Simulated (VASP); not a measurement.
# Ru (P6_3/mmc) in VASP: notebook

The runs below take Ru through single point, with PBEsol.

All numbers are computed with VASP 6.6.1; they aren't measurements. Logs are shortened: lines on timing, memory, paths and dates and some standing lists are left out, and cuts for length are marked.

## Step 1: The cell of the first run

It takes space group P6_3/mmc (No. 194, hexagonal). Conventional cell: a = 2.706 Å, b = 2.706 Å, c = 4.068 Å, α = 90.00°, β = 90.00°, γ = 120.00°. Within 3.4 Å of Ru (site symmetry -6m2) lie 12 Ru at 2.56 to 2.71 Å.

## Step 2: Single point, PBEsol (strain -0.0500 x Voigt [0, 0, 1, 0, 0, 0])

INCAR

```
ALGO     = Fast           # electronic algorithm
EDIFF    = 1E-6           # SCF threshold, eV
ENCUT    = 520            # plane-wave cutoff, eV
GGA      = PS             # functional
ISIF     = 2              # what is computed and relaxed
ISMEAR   = 0              # smearing method
LASPH    = T              # aspherical terms in the spheres
LCHARG   = F              # write CHGCAR
LREAL    = F              # projectors in reciprocal space
LWAVE    = F              # write WAVECAR
NBANDS   = 21             # bands
NELM     = 80             # most SCF steps
PREC     = Accurate       # precision mode
SIGMA    = 0.15           # smearing width, eV
```

KPOINTS

```
k-points
0
Gamma
  24 24 12
```

POSCAR

```
Ru
1.0
    2.7057993342      0.0000000000      0.0000000000
   -1.3528996671      2.3432909610      0.0000000000
    0.0000000000      0.0000000000      4.0678050000
Ru
2
Direct
    0.3333333333      0.6666666667      0.2500000000
    0.6666666667      0.3333333333      0.7500000000
```

Potentials or basis: VASP PAW PBE potentials, release 64 (Ru_pv).

On the command line:

```
$ cat potpaw_PBE.64/Ru_pv/POTCAR > POTCAR
$ mpirun -np 1 vasp_std > vasp.out
```

OUTCAR:

```text
EDIFF = 1E-6
   ENCUT = 520
   GGA = PS
   ISIF = 2
   ISMEAR = 0
   LASPH = T
   LREAL = F
   NELM = 80
   PREC = Accurate

 ion  position               nearest neighbor table
   1  0.333  0.667  0.250-   2 2.56   2 2.56   2 2.56   2 2.56   2 2.56   2 2.56
   2  0.667  0.333  0.750-   1 2.56   1 2.56   1 2.56   1 2.56   1 2.56   1 2.56

  LATTYP: Found a hexagonal cell.
 ALAT       =     2.7057993342
 C/A-ratio  =     1.5033653636

  Lattice vectors:

 A1 = (   2.7057993342,   0.0000000000,   0.0000000000)
 A2 = (  -1.3528996671,   2.3432909610,   0.0000000000)
 A3 = (   0.0000000000,   0.0000000000,   4.0678050000)

Analysis of symmetry for initial positions (statically):
=====================================================================
 Subroutine PRICEL returns:
 Original cell was already a primitive cell.

 Routine SETGRP: Setting up the symmetry group for a
 hexagonal supercell.

 Subroutine GETGRP returns: Found 24 space group operations
 (whereof 12 operations were pure point group operations)
 out of a pool of 24 trial point group operations.

The static configuration has the point symmetry D_3d.
 The point group associated with its full space group is D_6h.

Analysis of symmetry for dynamics (positions and initial velocities):
=====================================================================
 Subroutine PRICEL returns:
 Original cell was already a primitive cell.

 Routine SETGRP: Setting up the symmetry group for a
 hexagonal supercell.

 Subroutine GETGRP returns: Found 24 space group operations
 (whereof 12 operations were pure point group operations)
 out of a pool of 24 trial point group operations.

The dynamic configuration has the point symmetry D_3d.
 The point group associated with its full space group is D_6h.

 Subroutine INISYM returns: Found 24 space group operations
 (whereof 12 operations are pure point group operations),
 and found     1 'primitive' translations

----------------------------------------------------------------------------------------

                                     Primitive cell

  volume of cell :      25.7918

  direct lattice vectors                    reciprocal lattice vectors
     2.705799334  0.000000000  0.000000000     0.369576556  0.213375124  0.000000000
    -1.352899667  2.343290961  0.000000000     0.000000000  0.426750249  0.000000000
     0.000000000  0.000000000  4.067805000     0.000000000  0.000000000  0.245832826

  length of vectors
     2.705799334  2.705799334  4.067805000     0.426750249  0.426750249  0.245832826

  position of ions in fractional coordinates (direct lattice)
     0.333333333  0.666666667  0.250000000
     0.666666667  0.333333333  0.750000000

  ion indices of the primitive-cell ions
   primitive index   ion index
                 1           1
                 2           2

----------------------------------------------------------------------------------------

 KPOINTS: k-points

Automatic generation of k-mesh.
 Grid dimensions read from file:
 generate k-points for:   24   24   12

 Generating k-lattice:

  Cartesian coordinates                     Fractional coordinates (reciprocal lattice)
     0.015399023  0.008890630  0.000000000     0.041666667  0.000000000  0.000000000
     0.000000000  0.017781260  0.000000000     0.000000000  0.041666667  0.000000000
     0.000000000  0.000000000  0.020486069     0.000000000  0.000000000  0.083333333

  Length of vectors
     0.017781260  0.017781260  0.020486069

  Shift w.r.t. Gamma in fractional coordinates (k-lattice)
     0.000000000  0.000000000  0.000000000

 Subroutine IBZKPT returns following result:
 ===========================================

 Found    427 irreducible k-points:

 Following reciprocal coordinates:
            Coordinates               Weight
  0.000000  0.000000  0.000000      1.000000
  0.041667  0.000000  0.000000      6.000000
  0.083333  0.000000  0.000000      6.000000
  0.125000  0.000000  0.000000      6.000000
  0.166667 -0.000000  0.000000      6.000000
  0.208333  0.000000  0.000000      6.000000
[... 16 lines left out ...]
  0.416667  0.041667  0.000000     12.000000
  0.458333  0.041667  0.000000     12.000000
 [... further k-points ...]
   k-points           NKPTS =    427   k-points in BZ     NKDIM =    427   number of bands    NBANDS=     21
   number of dos      NEDOS =    301   number of ions     NIONS =      2
   total plane-waves  NPLWV =  12000
   dimension x,y,z NGX =    20 NGY =   20 NGZ =   30
   dimension x,y,z NGXF=    40 NGYF=   40 NGZF=   60
   ions per type =               2
   NGX,Y,Z   is equivalent  to a cutoff of  12.29, 12.29, 12.26 a.u.
   NGXF,Y,Z  is equivalent  to a cutoff of  24.58, 24.58, 24.52 a.u.
 SYSTEM =  unknown system
   PREC   = accura    normal or accurate (medium, high low for compatibility)
   ISTART =      0    job   : 0-new  1-cont  2-samecut
   ICHARG =      2    charge: 1-file 2-atom 10-const
   ISPIN  =      1    spin polarized calculation?
   LNONCOLLINEAR =      F non collinear calculations
   LSORBIT =      F    spin-orbit coupling
   LASPH  =      T    aspherical Exc in radial PAW
   ENCUT  =  520.0 eV  38.22 Ry    6.18 a.u.   5.03  5.03  7.56*2*pi/ulx,y,z
   NELM   =     80;   NELMIN=  2; NELMDL= -5     # of ELM steps
   EDIFF  = 0.1E-05   stopping-criterion for ELM
   LREAL  =      F    real-space projection
[... 7 lines left out ...]
   TEBEG  =    0.0;   TEEND  =   0.0 temperature during run
   PSTRESS=    0.0 pullay stress
   NELECT =      28.0000    total number of electrons
   NUPDOWN=      -1.0000    fix difference up-down
   EMIN   =  10.00;   EMAX   =-10.00  energy-range for DOS
   EFERMI =   0.00;   METHOD = LEGACY
   ISMEAR =     0;   SIGMA  =   0.15  broadening in eV -4-tet -1-fermi 0-gaus
   EFERMI_NEDOS =   21; number of points for ismear=-14 and -15
   IALGO  =     68    algorithm
   IMIX   =      4    mixing-type and parameters
     AMIX     =   0.40;   BMIX     =  1.00
     AMIX_MAG =   1.60;   BMIX_MAG =  1.00
  volume/ion in A,a.u.               =      12.90        87.03
  Fermi-wavevector in a.u.,A,eV,Ry     =   1.682546  3.179550 38.517549  2.830960
  Thomas-Fermi vector in A             =   2.765905
   LORBIT       =      0    0 simple, 1 ext, 2 COOP (PROOUT), +10 PAW based schemes
   GGA     = PS    functional components
   LHFCALC =     F    Hartree Fock is set to
   AEXX    =    0.0000 exact exchange contribution
   IVDW    =     0    specifies the selected vdW correction
   LEPSILON=     F    determine dielectric tensor
   LRPA    =     F    only Hartree local field effects (RPA)
 non-spin polarized calculation
 RMM-DIIS sequential band-by-band and
 Gauss-broadening in eV      SIGMA  =   0.15
  energy-cutoff  :      520.00
  volume of cell :       25.79
 maximum number of plane-waves:       713
 NGX is ok and might be reduce to    20

 number of electron      28.0000015 magnetization

 Free energy of the ion-electron system (eV)
  ---------------------------------------------------
  ext. energy  EPLUGINS =         0.00000000
  ---------------------------------------------------
  free energy    TOTEN  =       -20.24677774 eV

  energy without entropy =      -20.23057938  energy(sigma->0) =      -20.23867856

 E-fermi :  13.6898     XC(G=0): -14.5966

 val. band max:       13.6881846471   @ k =   0.2083   0.0833   0.1667
 cond. band min:      13.6992967581   @ k =   0.1667   0.1250   0.0833
 fundamental gap:      0.0111121110
 Fermi energy:        13.6897573248

 k-point     1 :       0.0000    0.0000    0.0000
  band No.  band energies     occupation
      1     -30.2336      2.00000
      2     -29.1183      2.00000
      3     -29.1183      2.00000
      4     -28.8591      2.00000
      5     -28.8591      2.00000
      6     -28.7340      2.00000
[... 13 lines left out ...]
     20      23.8911      0.00000
     21      25.2991      0.00000

 k-point     2 :       0.0417    0.0000    0.0000
  band No.  band energies     occupation
      1     -30.2264      2.00000
      2     -29.1312      2.00000
      3     -29.1233      2.00000
      4     -28.8730      2.00000
      5     -28.8604      2.00000
      6     -28.7382      2.00000
[... 13 lines left out ...]
     20      23.8909      0.00000
     21      25.2930      0.00000

 k-point     3 :       0.0833    0.0000    0.0000
  band No.  band energies     occupation
      1     -30.2051      2.00000
      2     -29.1689      2.00000
      3     -29.1376      2.00000
      4     -28.9132      2.00000
      5     -28.8641      2.00000
      6     -28.7507      2.00000
[... 13 lines left out ...]
     20      23.8913      0.00000
     21      25.2704      0.00000

 k-point     4 :       0.1250    0.0000    0.0000
  band No.  band energies     occupation
      1     -30.1703      2.00000
      2     -29.2291      2.00000
      3     -29.1599      2.00000
      4     -28.9764      2.00000
      5     -28.8704      2.00000
      6     -28.7716      2.00000
[... 13 lines left out ...]
     20      23.8908      0.00000
     21      25.2219      0.00000

 k-point     5 :       0.1667   -0.0000    0.0000
  band No.  band energies     occupation
      1     -30.1232      2.00000
      2     -29.3076      2.00000
      3     -29.1882      2.00000
      4     -29.0575      2.00000
      5     -28.8792      2.00000
      6     -28.8007      2.00000
[... 13 lines left out ...]
     20      23.8907      0.00000
     21      25.1413      0.00000
[... 382 lines left out ...]
     20      24.6661      0.00000
     21      25.1243      0.00000

 k-point    22 :       0.3750    0.0417    0.0000
  band No.  band energies     occupation
      1     -29.7976      2.00000
      2     -29.7354      2.00000
      3     -29.5328      2.00000
      4     -29.3556      2.00000
      5     -29.0739      2.00000
      6     -28.9533      2.00000
[... 13 lines left out ...]
     20      25.5912      0.00000
     21      27.1529      0.00000

 k-point    23 :       0.4167    0.0417    0.0000
  band No.  band energies     occupation
      1     -29.8471      2.00000
      2     -29.6757      2.00000
      3     -29.5749      2.00000
      4     -29.3735      2.00000
      5     -29.1221      2.00000
      6     -28.9608      2.00000
[... 13 lines left out ...]
     20      26.3323      0.00000
     21      26.5518      0.00000

 k-point    24 :       0.4583    0.0417    0.0000
  band No.  band energies     occupation
      1     -29.8727      2.00000
      2     -29.6402      2.00000
      3     -29.5967      2.00000
      4     -29.3825      2.00000
      5     -29.1517      2.00000
      6     -28.9647      2.00000
[... 13 lines left out ...]
     20      26.2191      0.00000
     21      26.7693      0.00000

 [... further k-points ...]

------------------------ aborting loop because EDIFF is reached ----------------------------------------

  FORCE on cell =-STRESS in cart. coord.  units (eV):
  Direction    XX          YY          ZZ          XY          YZ          ZX
  --------------------------------------------------------------------------------------
  -------------------------------------------------------------------------------------
  Total        0.8281701      0.8281701      5.1134702      0.0000000      0.0000000      0.0000000
  in kB       51.4455943     51.4455943    317.6467252      0.0000000      0.0000000      0.0000000
  external PRESSURE =     140.1793046 kB  Pullay stress =       0.0000000 kB

 VOLUME and BASIS-vectors are now :
 -----------------------------------------------------------------------------
  energy-cutoff  :      520.00
  volume of cell :       25.79
      direct lattice vectors                 reciprocal lattice vectors
     2.705799334  0.000000000  0.000000000     0.369576556  0.213375124  0.000000000
    -1.352899667  2.343290961  0.000000000     0.000000000  0.426750249  0.000000000
     0.000000000  0.000000000  4.067805000     0.000000000  0.000000000  0.245832826

 POSITION                                       TOTAL-FORCE (eV/Angst)
 -----------------------------------------------------------------------------------
     -0.00000      1.56219      1.01695        -0.000000     -0.000000      0.000000
      1.35290      0.78110      3.05085         0.000000      0.000000      0.000000
 -----------------------------------------------------------------------------------
    total drift:                               -0.000000      0.000000     -0.000000

  FREE ENERGIE OF THE ION-ELECTRON SYSTEM (eV)
  ---------------------------------------------------
  free  energy   TOTEN  =       -20.2467777403 eV

  energy  without entropy=      -20.2305793849  energy(sigma->0) =      -20.23867856
```

Run time: 74 s. Hardware: 1 thread of Intel Xeon 6975P-C (Granite Rapids), shared host; peak memory 0.28 GiB.

Results:

| Item | Value |
| --- | --- |
| Free energy | -20.2468 eV |
| Pressure | 14.0 GPa |
| Band gap on the k mesh | zero (bands 14 and 15 overlap by 3.48 eV) |

Caveat: the cell differs from its parent crystal (strain -0.0500 x Voigt [0, 0, 1, 0, 0, 0]); the stress differs along the axes, from 5 to 32 GPa; the PAW data sets were made with another functional, which shifts forces and pressure a little.

## Step 3: Single point, PBEsol (strain -0.0250 x Voigt [0, 0, 1, 0, 0, 0])

INCAR

```
  PREC = Accurate
  ENCUT = 520
  EDIFF = 1E-6
  ISMEAR = 0
  SIGMA = 0.15
  LREAL = False
  LASPH = True
  NELM = 100
  ALGO = Fast
  ISIF = 2
  LWAVE = False
  LCHARG = False
  GGA = PS
  NBANDS = 21
```

KPOINTS

```
Automatic mesh
0
Gamma
  24 24 12
```

POSCAR, as its differences from that of step 2:

```diff
@@ -4,3 +4,3 @@
    -1.3528996671      2.3432909610      0.0000000000
-    0.0000000000      0.0000000000      4.0678050000
+    0.0000000000      0.0000000000      4.1748525000
 Ru
```

Potentials or basis: VASP PAW PBE potentials, release 64 (Ru_pv).

On the command line:

```
$ cat potpaw_PBE.64/Ru_pv/POTCAR > POTCAR
$ mpirun -np 1 vasp_std > vasp.out
```

It took 74 s on 1 thread of Intel Xeon 6975P-C (Granite Rapids), shared host; peak memory 0.28 GiB.

It converged, with:

```yaml
Free_energy: -20.3350 eV
Pressure: 2.8 GPa
Band_gap_on_the_k_mesh: zero (bands 14 and 15 overlap by 3.36 eV)
```

Stress tensor (GPa, compression positive):
```
-0.93  0.00  0.00
 0.00 -0.93  0.00
 0.00  0.00 10.32
```

Levels at points of the mesh, in eV from the Fermi level:
```tsv
k point	band 10	band 11	band 12	band 13	band 14	band 15	band 16	band 17	band 18	band 19
(0.00, 0.00, 0.00)	-2.76	-2.30	-1.98	-1.98	-1.66	-1.66	1.22	1.22	1.55	10.21
(0.50, 0.00, 0.00)	-3.35	-2.01	-1.98	-1.46	1.32	1.82	2.11	4.11	6.18	11.25
(0.00, 0.00, 0.50)	-3.00	-3.00	-3.00	-2.70	-2.70	0.59	0.59	0.59	0.59	10.23
(0.50, 0.00, 0.50)	-4.64	-1.22	-1.22	0.41	0.41	1.63	1.63	3.42	3.42	10.21
```

Caveat: the cell differs from its parent crystal (strain -0.0250 x Voigt [0, 0, 1, 0, 0, 0]); the stress differs along the axes, from -1 to 10 GPa; the PAW data sets were made with another functional, which shifts forces and pressure a little.

## Step 4: Single point, PBEsol (strain +0.0250 x Voigt [0, 0, 1, 0, 0, 0])

INCAR

```
SYSTEM = Ru
ALGO     = Fast           ! electronic algorithm
EDIFF    = 1E-7           ! SCF threshold, eV
ENCUT    = 520            ! plane-wave cutoff, eV
GGA      = PS             ! functional
ISIF     = 2              ! what is computed and relaxed
ISMEAR   = 0              ! smearing method
LASPH    = .TRUE.         ! aspherical terms in the spheres
LCHARG   = .FALSE.        ! write CHGCAR
LREAL    = .FALSE.        ! projectors in reciprocal space
LWAVE    = .FALSE.        ! write WAVECAR
NBANDS   = 21             ! bands
NELM     = 100            ! most SCF steps
PREC     = Accurate       ! precision mode
SIGMA    = 0.15           ! smearing width, eV
```

KPOINTS

```
k-points
0
G
  24 24 12
  0 0 0
```

POSCAR, as its differences from that of step 3:

```diff
@@ -4,3 +4,3 @@
    -1.3528996671      2.3432909610      0.0000000000
-    0.0000000000      0.0000000000      4.1748525000
+    0.0000000000      0.0000000000      4.3889475000
 Ru
```

On the command line:

```
$ cat potpaw_PBE.64/Ru_pv/POTCAR > POTCAR
$ mpirun -np 1 vasp_std > vasp.out
```

It took 95 s on 1 thread of Intel Xeon 6975P-C (Granite Rapids), shared host; peak memory 0.29 GiB.

The run converged. Its results:

```yaml
Free_energy: -20.2771 eV
Pressure: -13.8 GPa
Band_gap_on_the_k_mesh: zero (bands 14 and 15 overlap by 3.07 eV)
```

Stress tensor (GPa, compression positive):
```
 -9.62   0.00   0.00
  0.00  -9.62   0.00
  0.00   0.00 -22.07
```

Levels at points of the mesh, in eV from the Fermi level:
```tsv
k point	band 10	band 11	band 12	band 13	band 14	band 15	band 16	band 17	band 18	band 19
(0.00, 0.00, 0.00)	-2.50	-2.50	-1.90	-1.90	-1.17	-1.17	0.93	1.14	1.14	9.61
(0.50, 0.00, 0.00)	-2.75	-2.17	-1.71	-1.62	1.52	1.74	1.87	3.97	5.98	10.77
(0.00, 0.00, 0.50)	-2.80	-2.60	-2.60	-2.60	-2.60	0.51	0.51	0.51	0.51	10.30
(0.50, 0.00, 0.50)	-4.48	-0.94	-0.94	0.41	0.41	1.73	1.73	3.28	3.28	10.19
```

Caveat: the cell differs from its parent crystal (strain +0.0250 x Voigt [0, 0, 1, 0, 0, 0]); the stress differs along the axes, from -22 to -10 GPa; the PAW data sets were made with another functional, which shifts forces and pressure a little.

## Step 5: Summary

```csv
cell,further INCAR settings,gap on the mesh (eV),pressure (GPa)
"a = 2.706, b = 2.706, c = 4.068 Å, angles 90.0, 90.0, 120.0°, 2 atoms",ALGO = Fast; EDIFF = 1e-06; NBANDS = 21,none,14.0
"a = 2.706, b = 2.706, c = 4.175 Å, angles 90.0, 90.0, 120.0°, 2 atoms",ALGO = Fast; EDIFF = 1e-06; NBANDS = 21,none,2.8
"a = 2.706, b = 2.706, c = 4.389 Å, angles 90.0, 90.0, 120.0°, 2 atoms",ALGO = Fast; EDIFF = 1e-07; NBANDS = 21,none,-13.8
```

Alike in all rows: task single point; level PBEsol; potentials or basis VASP PAW PBE potentials, release 64 (Ru_pv); no spin polarisation; k mesh 24 × 24 × 12; cutoff (eV) 520; smearing gaussian 0.15 eV.

Caveats: the PAW data sets were made with another functional, which shifts forces and pressure a little; the stress differs along the axes, from 5 to 32 GPa (at least some runs); the stress differs along the axes, from -1 to 10 GPa (at least some runs); the stress differs along the axes, from -22 to -10 GPa (at least some runs).

Total energies depend on the potentials used, so only differences within one code and one set of settings carry meaning.
